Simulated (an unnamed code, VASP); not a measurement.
# Ir in VASP and in the unnamed code

```
Ir
1.0
     0.00000   -1.90541   -1.90541
     0.00000    1.90541   -1.90541
     3.81081    0.00000    0.00000
Ir
2
Direct
  0.52015 0.47985 0.47192
  0.97985 0.02015 0.02808
```

Change from the starting cell: mode 4 frozen in at -0.077 Å and mode 6 at -0.107 Å (largest displacements).

Alike in both runs: task single point; functional LDA; k mesh 16 × 16 × 12; occupations gaussian, width 0.15 eV; no spin polarisation.

|  | VASP | unnamed code |
| --- | --- | --- |
| version | VASP 6.6.1 | unnamed code |
| potentials or method | VASP PAW LDA potentials, release 64 (Ir) | scalar-relativistic, plane waves, PAW |
| plane-wave cutoff (eV) | 520 | 420 |
| valence electrons in the cell | 18 | 34 |

|  | VASP | unnamed code | unnamed code less VASP |
| --- | --- | --- | --- |
| gap on the k mesh at the Fermi level (eV) | none | none | - |
| pressure (GPa) | 15.4 | 12.6 | -2.82 |
| traceless stress, the component that is largest in VASP (GPa) | 12.30 | 12.25 | -0.050 |
| rms of the force components (eV/Å) | 2.256 | 2.195 | -0.0606 |

The unnamed code warns that its potentials were made for another functional, while VASP's fit it. LDA's correlation is that of Perdew and Zunger in VASP and of Perdew and Wang (1992) in the unnamed code. Atom by atom the forces differ by 0.062 eV/Å (rms over components). A gap of «none» marks a metal or a gap that the smearing closes. VASP's potentials hold 18 valence electrons a cell and the unnamed code's 34, so a difference there can come from the potentials and not from the codes.

Spin-orbit coupling is off throughout.

How long it took:

|  | VASP | unnamed code |
| --- | --- | --- |
| wall time | not given | 22 s |
| run on | 1 core | 2 threads |
| processor | Intel Xeon Platinum 8488C (Sapphire Rapids) | Arm Neoverse N1 |
| launch command | `mpirun -np 1 vasp_std > vasp.out` | `dft run input.yaml --threads 2 --pin off --max-ram 4096MiB --backend cpu --events-out ev --progress --plain --runs-dir out` |

Each run was timed once on a shared host, so it is rough. A time includes anything else that the run computed. The unnamed code was a development build.
